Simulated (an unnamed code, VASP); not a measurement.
## Two plane-wave programs on ScAl3N4

The input INCAR:

```
SYSTEM = ScAl3N4
ALGO = Normal ; EDIFF = 1E-6
ENCUT = 520 ; GGA = PS
ISIF = 2 ; ISMEAR = 0
LASPH = .TRUE. ; LCHARG = .FALSE.
LREAL = .FALSE. ; LWAVE = .FALSE.
NBANDS = 30 ; NELM = 60
PREC = Accurate ; SIGMA = 0.01
```

KPOINTS

```
k-points
0
G
  8 6 8
  0 0 0
```

File POSCAR:

```
ScAl3N4
1.0
   -3.2086112703      0.0000000000      0.0000000000
    0.0000000000      5.6037654075     -0.0022277261
    1.6043056351     -2.7998636570     -5.0387091941
Sc Al N
1 3 4
Direct
    0.0059291898      0.3363302074      0.0118583796
    0.4999595423      0.8364042278     -0.0000809154
    0.7538069791      0.4169469458      0.5076139583
    0.2461492338      0.9170287797      0.4922984676
    0.8004356978      0.1310045623      0.6008713955
    0.3055267492      0.6425223499      0.6110534985
    0.5673727530      0.2131983969      0.1347455060
    0.0568198550      0.7425645302      0.1136397100
```

Input for the unnamed code:

```yaml
crystal:
  lattice:
    - [-3.2086112703, 0.0, 0.0]
    - [0.0, 5.6037654075, -0.0022277261]
    - [1.6043056351, -2.799863657, -5.0387091941]
  atoms:
    - { symbol: Sc, position: [0.0059291898, 0.3363302074, 0.0118583796] }
    - { symbol: Al, position: [0.4999595423, 0.8364042278, -8.09154e-05] }
    - { symbol: Al, position: [0.7538069791, 0.4169469458, 0.5076139583] }
    - { symbol: Al, position: [0.2461492338, 0.9170287797, 0.4922984676] }
    - { symbol: "N", position: [0.8004356978, 0.1310045623, 0.6008713955] }
    - { symbol: "N", position: [0.3055267492, 0.6425223499, 0.6110534985] }
    - { symbol: "N", position: [0.567372753, 0.2131983969, 0.134745506] }
    - { symbol: "N", position: [0.056819855, 0.7425645302, 0.11363971] }
basis:
  ecutwfc: 420
  xc_grid: 2
kpoints:
  mp_grid: { grid: [8, 6, 8] }
hamiltonian:
  xc: pbesol
  pseudopotentials: { kind: paw, paw: { folder: soft_1 } }
scf:
  occupations: { method: fixed }
output:
  forces: true
  stress: true
  eigenvalues: true
  polarization: {}
```

Change from the starting cell: polar distortion scaled by 1.00.

Alike in both runs: task single point; functional PBEsol; k mesh 8 × 6 × 8; no spin polarisation.

|  | VASP | unnamed code |
| --- | --- | --- |
| version | VASP 6.6.1 | unnamed code |
| potentials or method | VASP PAW PBE potentials, release 64 (Sc_sv, Al, N) | scalar-relativistic, plane waves, PAW |
| plane-wave cutoff (eV) | 520 | 420 |
| occupations | gaussian, width 0.01 eV | fixed |
| valence electrons in the cell | 40 | 40 |

VASP gave:

| Quantity | Value |
| --- | --- |
| gap on the k mesh at the Fermi level (eV) | 3.63 |
| least direct gap on the mesh (eV) | 3.75 |
| pressure (GPa) | 0.2 |
| rms of the force components (eV/Å) | 0.019 |

Q: Which values does the unnamed code return?

A: gap on the k mesh at the Fermi level (eV): 3.61; least direct gap on the mesh (eV): 3.73; pressure (GPa): 0.0; rms of the force components (eV/Å): 0.000.

VASP's potentials were made for PBE, not for PBEsol, and the unnamed code warns of the same on its side. Atom by atom the forces differ by 0.019 eV/Å (rms over components).

Run times:

|  | unnamed code | VASP |
| --- | --- | --- |
| wall time | 4.7 s | not given |
| run on | 8 threads | 1 core |
| processor | Intel Xeon 6975P-C (Granite Rapids) | Intel Xeon Platinum 8559C (Emerald Rapids) |
| launch command | `dft run input.yaml --threads 8 --pin off --max-ram 22528MiB --backend cpu --events-out ev --progress --plain --runs-dir out` | `mpirun -np 1 vasp_std > vasp.out` |

Each time is that of a single run on a host shared with other jobs, which can slow it. A run may also have computed things that aren't shown. The unnamed code was a development build. These times show the scale of the cost.
